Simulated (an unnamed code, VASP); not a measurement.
**PbS: VASP beside the unnamed code**

```xyz
4
Lattice="2.0800 -5.9913 0.0000 2.0800 5.9913 0.0000 0.0000 0.0000 4.2793" Properties=species:S:1:pos:R:3 pbc="T T T"
Pb    2.0800    4.4268    1.0698
Pb    2.0800   -4.4268    3.2095
S     2.0800    1.7399    1.0698
S     2.0800   -1.7399    3.2095
```

Alike in both runs: task single point; functional PBE; k mesh 7 × 7 × 6; occupations fermi-dirac, width 0.05 eV; no spin polarisation.

|  | VASP | unnamed code |
| --- | --- | --- |
| version | VASP 6.6.1 | unnamed code |
| potentials or method | VASP PAW PBE potentials, release 64 (Pb_d, S) | JTH PAW |
| plane-wave cutoff (eV) | 520 | 1800 |
| valence electrons in the cell | 40 | 40 |

|  | VASP | unnamed code | unnamed code less VASP |
| --- | --- | --- | --- |
| gap on the k mesh at the Fermi level (eV) | 1.26 | 1.25 | 0.000 |
| least direct gap on the mesh (eV) | 1.43 | 1.42 | -0.009 |
| pressure (GPa) | 1.0 | 1.1 | +0.14 |
| traceless stress, the component that is largest in VASP (GPa) | 0.28 | 0.31 | +0.028 |
| rms of the force components (eV/Å) | 0.051 | 0.057 | +0.0064 |

Atom by atom the forces differ by 0.007 eV/Å (rms over components).

Neither program's run includes spin-orbit coupling. Noted on the unnamed code's run: odd divisions of the mesh miss points on the zone boundary, where band edges often lie, so the gap on the mesh can be too wide.

Run times:

|  | VASP | unnamed code |
| --- | --- | --- |
| wall time | not given | 36 s |
| run on | 1 core | 2 threads |
| processor | AMD EPYC 9R45 (Zen 5) | Arm Neoverse V1 |
| launch command | `mpirun -np 1 vasp_std > vasp.out` | `dft run input.yaml --threads 2 --pin off --max-ram 5120MiB --backend cpu --events-out ev --progress --plain --runs-dir out` |

Each time is that of a single run on a shared host, so it is rough. A run may also have computed things that aren't shown. The unnamed code was a development build.
